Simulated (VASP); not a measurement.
# Hg3BiO3 (R-3m) in VASP: notebook

Runs on Hg3BiO3. Level: PBE. Tasks: single point.

Program: VASP 6.6.1. These are calculated values, not measurements. Logs are shortened: lines on timing, memory, paths and dates and some standing lists are left out, and cuts for length are marked.

## (1) The cell of the first run

It takes space group R-3m (No. 166, trigonal). The conventional cell has a = 5.374 Å, b = 5.374 Å, c = 16.222 Å, α = 90.00°, β = 90.00°, γ = 120.00°. Hg (site symmetry 2/m) has 4 Hg at 2.69 Å and 4 O at 3.12 Å and 2 Bi at 3.12 Å within 3.5 Å. Within 3.5 Å of Bi (site symmetry -3m) lie 6 O at 2.69 Å and 6 Hg at 3.12 Å. Within 3.5 Å of O (site symmetry 2/m) lie 4 O at 2.69 Å and 2 Bi at 2.69 Å and 4 Hg at 3.12 Å.

The cell was generated, and may not be a known phase.

## (2) Single point, PBE

INCAR

```
PREC = Accurate
ENCUT = 600
EDIFF = 1E-6
ISMEAR = 0
SIGMA = 0.15
LREAL = False
LASPH = True
NELM = 120
ALGO = Normal
ISIF = 2
LWAVE = False
LCHARG = True
GGA = PE
LELF = True
LVHAR = True
NBANDS = 44
GGA_COMPAT = False
```

KPOINTS

```
Automatic mesh
0
Gamma
  3 3 3
```

POSCAR

```
Hg3BiO3
1.0
    2.6869637786      1.5513192585      5.4074373170
   -2.6869637786      1.5513192585      5.4074373170
    0.0000000000     -3.1026385241      5.4074373150
Hg Bi O
3 1 3
Direct
    0.5000000000      0.5000000000      0.0000000000
    0.0000000000      0.5000000000      0.5000000000
    0.5000000000      0.0000000000      0.5000000000
    0.5000000000      0.5000000000      0.5000000000
    0.0000000000      0.0000000000      0.5000000000
    0.5000000000      0.0000000000      0.0000000000
    0.0000000000      0.5000000000      0.0000000000
```

Potentials or basis: VASP PAW PBE potentials, release 64 (Hg, Bi_d, O).

Started as:

```
> cat potpaw_PBE.64/Hg/POTCAR potpaw_PBE.64/Bi_d/POTCAR potpaw_PBE.64/O/POTCAR > POTCAR
> mpirun -np 1 vasp_std > vasp.out
```

OUTCAR:

```text
PREC = Accurate
   ENCUT = 600
   EDIFF = 1E-6
   ISMEAR = 0
   LREAL = False
   LASPH = True
   NELM = 120
   ISIF = 2
   GGA = PE

 ion  position               nearest neighbor table
   1  0.500  0.500  0.000-   2 2.69   3 2.69   3 2.69   2 2.69   4 3.12   4 3.12
   2  0.000  0.500  0.500-   1 2.69   1 2.69   3 2.69   3 2.69   4 3.12   4 3.12
   3  0.500  0.000  0.500-   1 2.69   1 2.69   2 2.69   2 2.69   4 3.12   4 3.12
   4  0.500  0.500  0.500-   6 2.69   7 2.69   6 2.69   7 2.69   5 2.69   5 2.69   3 3.12   2 3.12
                             3 3.12   2 3.12   1 3.12   1 3.12
   5  0.000  0.000  0.500-   4 2.69   4 2.69
   6  0.500  0.000  0.000-   4 2.69   4 2.69
   7  0.000  0.500  0.000-   4 2.69   4 2.69

  LATTYP: Found a trigonal (rhomboedric) cell.
 ALAT       =     6.2343198608
 COS(alpha) =     0.6284857654

  Lattice vectors:

 A1 = (   2.6869637786,   1.5513192585,   5.4074373170)
 A2 = (  -2.6869637786,   1.5513192585,   5.4074373170)
 A3 = (   0.0000000000,  -3.1026385241,   5.4074373150)

Analysis of symmetry for initial positions (statically):
=====================================================================
 Subroutine PRICEL returns:
 Original cell was already a primitive cell.

 Routine SETGRP: Setting up the symmetry group for a
 trigonal (rhombohedral) supercell.

 Subroutine GETGRP returns: Found 12 space group operations
 (whereof 12 operations were pure point group operations)
 out of a pool of 12 trial point group operations.

The static configuration has the point symmetry D_3d.

Analysis of symmetry for dynamics (positions and initial velocities):
=====================================================================
 Subroutine PRICEL returns:
 Original cell was already a primitive cell.

 Routine SETGRP: Setting up the symmetry group for a
 trigonal (rhombohedral) supercell.

 Subroutine GETGRP returns: Found 12 space group operations
 (whereof 12 operations were pure point group operations)
 out of a pool of 12 trial point group operations.

The dynamic configuration has the point symmetry D_3d.

 Subroutine INISYM returns: Found 12 space group operations
 (whereof 12 operations are pure point group operations),
 and found     1 'primitive' translations

----------------------------------------------------------------------------------------

                                     Primitive cell

  volume of cell :     135.2402

  direct lattice vectors                    reciprocal lattice vectors
     2.686963779  1.551319258  5.407437317     0.186083640  0.107435440  0.061643495
    -2.686963779  1.551319258  5.407437317    -0.186083640  0.107435440  0.061643495
     0.000000000 -3.102638524  5.407437315     0.000000000 -0.214870879  0.061643495

  length of vectors
     6.234319861  6.234319861  6.234319861     0.223538397  0.223538397  0.223538397

  position of ions in fractional coordinates (direct lattice)
     0.500000000  0.500000000  0.000000000
     0.000000000  0.500000000  0.500000000
     0.500000000  0.000000000  0.500000000
     0.500000000  0.500000000  0.500000000
     0.000000000  0.000000000  0.500000000
     0.500000000  0.000000000  0.000000000
     0.000000000  0.500000000  0.000000000

  ion indices of the primitive-cell ions
   primitive index   ion index
                 1           1
                 2           2
                 3           3
                 4           4
                 5           5
                 6           6
                 7           7

----------------------------------------------------------------------------------------

 KPOINTS: Automatic mesh

Automatic generation of k-mesh.
 Grid dimensions read from file:
 generate k-points for:    3    3    3

 Generating k-lattice:

  Cartesian coordinates                     Fractional coordinates (reciprocal lattice)
     0.062027880  0.035811813  0.020547832     0.333333333 -0.000000000  0.000000000
    -0.062027880  0.035811813  0.020547832    -0.000000000  0.333333333  0.000000000
     0.000000000 -0.071623626  0.020547832     0.000000000  0.000000000  0.333333333

  Length of vectors
     0.074512799  0.074512799  0.074512799

  Shift w.r.t. Gamma in fractional coordinates (k-lattice)
     0.000000000  0.000000000  0.000000000

 Subroutine IBZKPT returns following result:
 ===========================================

 Found      6 irreducible k-points:

 Following reciprocal coordinates:
            Coordinates               Weight
  0.000000  0.000000  0.000000      1.000000
  0.333333 -0.000000  0.000000      6.000000
  0.333333  0.333333  0.000000      6.000000
 -0.333333  0.333333  0.000000      6.000000
  0.333333  0.333333  0.333333      2.000000
 -0.333333  0.333333  0.333333      6.000000
   k-points           NKPTS =      6   k-points in BZ     NKDIM =      6   number of bands    NBANDS=     44
   number of dos      NEDOS =    301   number of ions     NIONS =      7
   total plane-waves  NPLWV = 125000
   dimension x,y,z NGX =    50 NGY =   50 NGZ =   50
   dimension x,y,z NGXF=   100 NGYF=  100 NGZF=  100
   ions per type =               3   1   3
   NGX,Y,Z   is equivalent  to a cutoff of  13.33, 13.33, 13.33 a.u.
   NGXF,Y,Z  is equivalent  to a cutoff of  26.67, 26.67, 26.67 a.u.
 SYSTEM =  unknown system
   PREC   = accura    normal or accurate (medium, high low for compatibility)
   ISTART =      0    job   : 0-new  1-cont  2-samecut
   ICHARG =      2    charge: 1-file 2-atom 10-const
   ISPIN  =      1    spin polarized calculation?
   LNONCOLLINEAR =      F non collinear calculations
   LSORBIT =      F    spin-orbit coupling
   LASPH  =      T    aspherical Exc in radial PAW
   ENCUT  =  600.0 eV  44.10 Ry    6.64 a.u.  12.45 12.45 12.45*2*pi/ulx,y,z
   NELM   =    120;   NELMIN=  2; NELMDL= -5     # of ELM steps
   EDIFF  = 0.1E-05   stopping-criterion for ELM
   LREAL  =      F    real-space projection
   EDIFFG = 0.1E-04   stopping-criterion for IOM
   NSW    =      0    number of steps for IOM
   IBRION =     -1    ionic relax: 0-MD 1-quasi-New 2-CG
   NFREE  =      0    steps in history (QN), initial steepest desc. (CG)
   ISIF   =      2    stress and relaxation
   ISYM   =      2    0-nonsym 1-usesym 2-fastsym
   POTIM  = 0.5000    time-step for ionic-motion
   TEBEG  =    0.0;   TEEND  =   0.0 temperature during run
   PSTRESS=    0.0 pullay stress
   NELECT =      69.0000    total number of electrons
   NUPDOWN=      -1.0000    fix difference up-down
   EMIN   =  10.00;   EMAX   =-10.00  energy-range for DOS
   EFERMI =   0.00;   METHOD = LEGACY
   ISMEAR =     0;   SIGMA  =   0.15  broadening in eV -4-tet -1-fermi 0-gaus
   EFERMI_NEDOS =   21; number of points for ismear=-14 and -15
   IALGO  =     38    algorithm
   IMIX   =      4    mixing-type and parameters
     AMIX     =   0.40;   BMIX     =  1.00
     AMIX_MAG =   1.60;   BMIX_MAG =  1.00
  volume/ion in A,a.u.               =      19.32       130.38
  Fermi-wavevector in a.u.,A,eV,Ry     =   1.308145  2.472036 23.282886  1.711244
  Thomas-Fermi vector in A             =   2.438832
   LORBIT       =      0    0 simple, 1 ext, 2 COOP (PROOUT), +10 PAW based schemes
   GGA     = PE    functional components
   LHFCALC =     F    Hartree Fock is set to
   AEXX    =    0.0000 exact exchange contribution
   IVDW    =     0    specifies the selected vdW correction
   LEPSILON=     F    determine dielectric tensor
   LRPA    =     F    only Hartree local field effects (RPA)
 non-spin polarized calculation
 Gauss-broadening in eV      SIGMA  =   0.15
  energy-cutoff  :      600.00
  volume of cell :      135.24
 maximum number of plane-waves:      4521
 NGX is ok and might be reduce to    50
   NGX = 25   NGY = 25   NGZ = 25

 number of electron      69.0000009 magnetization

 Free energy of the ion-electron system (eV)
  ---------------------------------------------------
  ext. energy  EPLUGINS =         0.00000000
  ---------------------------------------------------
  free energy    TOTEN  =       -15.32467057 eV

  energy without entropy =      -15.28982890  energy(sigma->0) =      -15.30724974

 E-fermi :   2.8815     XC(G=0): -10.2851

 val. band max:        2.8625686287   @ k =  -0.3333   0.3333   0.0000
 cond. band min:       2.9873840060   @ k =   0.3333   0.3333   0.0000
 fundamental gap:      0.1248153773
 Fermi energy:         2.8814852813

 k-point     1 :       0.0000    0.0000    0.0000
  band No.  band energies     occupation
      1     -20.3785      2.00000
      2     -20.3328      2.00000
      3     -20.3328      2.00000
      4     -20.1730      2.00000
      5     -20.1730      2.00000
      6     -13.9532      2.00000
[... 36 lines left out ...]
     43      10.3613      0.00000
     44      10.9484      0.00000

 k-point     2 :       0.3333   -0.0000    0.0000
  band No.  band energies     occupation
      1     -20.3737      2.00000
      2     -20.3327      2.00000
      3     -20.3315      2.00000
      4     -20.1710      2.00000
      5     -20.1654      2.00000
      6     -13.6813      2.00000
[... 36 lines left out ...]
     43       9.5934      0.00000
     44      11.4837      0.00000

 k-point     3 :       0.3333    0.3333    0.0000
  band No.  band energies     occupation
      1     -20.3721      2.00000
      2     -20.3321      2.00000
      3     -20.3303      2.00000
      4     -20.1709      2.00000
      5     -20.1652      2.00000
      6     -13.6747      2.00000
[... 36 lines left out ...]
     43       9.1122      0.00000
     44      10.3467      0.00000

 k-point     4 :      -0.3333    0.3333    0.0000
  band No.  band energies     occupation
      1     -20.3704      2.00000
      2     -20.3321      2.00000
      3     -20.3306      2.00000
      4     -20.1658      2.00000
      5     -20.1657      2.00000
      6     -13.3287      2.00000
[... 36 lines left out ...]
     43       8.8823      0.00000
     44      10.0850      0.00000

 k-point     5 :       0.3333    0.3333    0.3333
  band No.  band energies     occupation
      1     -20.3735      2.00000
      2     -20.3301      2.00000
      3     -20.3301      2.00000
      4     -20.1727      2.00000
      5     -20.1727      2.00000
      6     -13.9251      2.00000
[... 36 lines left out ...]
     43       7.7441      0.00000
     44       9.9894      0.00000

 k-point     6 :      -0.3333    0.3333    0.3333
  band No.  band energies     occupation
      1     -20.3703      2.00000
      2     -20.3305      2.00000
      3     -20.3302      2.00000
      4     -20.1708      2.00000
      5     -20.1652      2.00000
      6     -13.6618      2.00000
[... 36 lines left out ...]
     43       9.6448      0.00000
     44       9.8746      0.00000

------------------------ aborting loop because EDIFF is reached ----------------------------------------

  FORCE on cell =-STRESS in cart. coord.  units (eV):
  Direction    XX          YY          ZZ          XY          YZ          ZX
  --------------------------------------------------------------------------------------
  -------------------------------------------------------------------------------------
  Total        0.5821594      0.5821594      0.7321478      0.0000000     -0.0000000      0.0000000
  in kB        6.8967866      6.8967866      8.6736841      0.0000000     -0.0000000      0.0000000
  external PRESSURE =       7.4890858 kB  Pullay stress =       0.0000000 kB

 VOLUME and BASIS-vectors are now :
 -----------------------------------------------------------------------------
  energy-cutoff  :      600.00
  volume of cell :      135.24
      direct lattice vectors                 reciprocal lattice vectors
     2.686963779  1.551319258  5.407437317     0.186083640  0.107435440  0.061643495
    -2.686963779  1.551319258  5.407437317    -0.186083640  0.107435440  0.061643495
     0.000000000 -3.102638524  5.407437315     0.000000000 -0.214870879  0.061643495

 POSITION                                       TOTAL-FORCE (eV/Angst)
 -----------------------------------------------------------------------------------
      0.00000      1.55132      5.40744        -0.000000     -0.000000      0.000000
     -1.34348     -0.77566      5.40744         0.000000     -0.000000      0.000000
      1.34348     -0.77566      5.40744        -0.000000      0.000000     -0.000000
      0.00000     -0.00000      8.11116         0.000000      0.000000      0.000000
      0.00000     -1.55132      2.70372         0.000000     -0.000000      0.000000
      1.34348      0.77566      2.70372         0.000000     -0.000000      0.000000
     -1.34348      0.77566      2.70372        -0.000000      0.000000     -0.000000
 -----------------------------------------------------------------------------------
    total drift:                               -0.000000     -0.000000      0.000000

  FREE ENERGIE OF THE ION-ELECTRON SYSTEM (eV)
  ---------------------------------------------------
  free  energy   TOTEN  =       -15.3246705709 eV

  energy  without entropy=      -15.2898289046  energy(sigma->0) =      -15.30724974
```

Run time: 92 s. Hardware: 1 thread of Intel Xeon 8481C, shared host; peak memory 0.37 GiB.

Results:

| Item | Value |
| --- | --- |
| Free energy | -15.3247 eV |
| Pressure | 0.7 GPa |
| Band gap on the k mesh | zero (an odd number of electrons rules out a gap without spin polarisation) |

Caveat: the k points lie up to 0.47 Å⁻¹ apart, too coarse for converged energies and pressures of a metal; spin-orbit coupling is left out, which moves the levels of the heavy elements; an odd number of electrons without spin polarisation forces a metal; a magnetic or distorted state may lie lower.

## (3) Single point, PBE

INCAR

```
SYSTEM = Hg3BiO3
PREC = Accurate
ENCUT = 600
EDIFF = 1E-6
ISMEAR = 0
SIGMA = 0.15
LREAL = .FALSE.
LASPH = .TRUE.
NELM = 120
ALGO = Normal
ISIF = 2
LWAVE = .FALSE.
LCHARG = .FALSE.
GGA = PE
NBANDS = 44
GGA_COMPAT = .FALSE.
```

KPOINTS

```
Automatic mesh
0
G
  3 3 3
  0 0 0
```

POSCAR

```
Hg3BiO3
1.0
    3.1842196153      1.8384100520      3.8562593049
   -3.1842196153      1.8384100520      3.8562593049
    0.0000000000     -3.6768201041      3.8562593049
Hg Bi O
3 1 3
Direct
    0.5000000000      0.5000000000      0.5000000000
    0.2795137791      0.2795137791      0.2795137791
    0.7204862209      0.7204862209      0.7204862209
    0.0000000000      0.0000000000      0.0000000000
    0.0000000000      0.0000000000      0.5000000000
    0.5000000000      0.0000000000      0.0000000000
    0.0000000000      0.5000000000      0.0000000000
```

Potentials or basis: VASP PAW PBE potentials, release 64 (Hg, Bi_d, O).

Started as:

```
> cat potpaw_PBE.64/Hg/POTCAR potpaw_PBE.64/Bi_d/POTCAR potpaw_PBE.64/O/POTCAR > POTCAR
> mpirun -np 1 vasp_std > vasp.out
```

It took 88 s on 1 thread of Intel Xeon 8481C, shared host; peak memory 0.33 GiB.

Results (log left out):

* Free energy: -20.0457 eV
* Pressure: 0.7 GPa
* Largest force: 0.019 eV/Å
* Band gap on the k mesh: zero (an odd number of electrons rules out a gap without spin polarisation)

Forces on the atoms (eV/Å):
```
Hg   0.000  0.000  0.000
Hg   0.000  0.000 -0.019
Hg   0.000  0.000  0.019
Bi   0.000  0.000  0.000
O    0.000  0.000  0.000
O    0.000  0.000  0.000
O    0.000  0.000  0.000
```

Stress tensor (GPa, compression positive):
```
0.36 0.00 0.00
0.00 0.36 0.00
0.00 0.00 1.51
```

Levels at points of the mesh, in eV from the Fermi level:
```
           k point  band 31  band 32  band 33  band 34  band 35  band 36  band 37  band 38
(0.00, 0.00, 0.00)    -1.80    -1.07    -0.76    -0.76     1.19     2.66     2.86     2.86
```

Caveat: the k points lie up to 0.42 Å⁻¹ apart, too coarse for converged energies and pressures of a metal; spin-orbit coupling is left out, which moves the levels of the heavy elements; an odd number of electrons without spin polarisation forces a metal; a magnetic or distorted state may lie lower.

The gap in the log of VASP goes by the Fermi energy; the results here count the filled bands.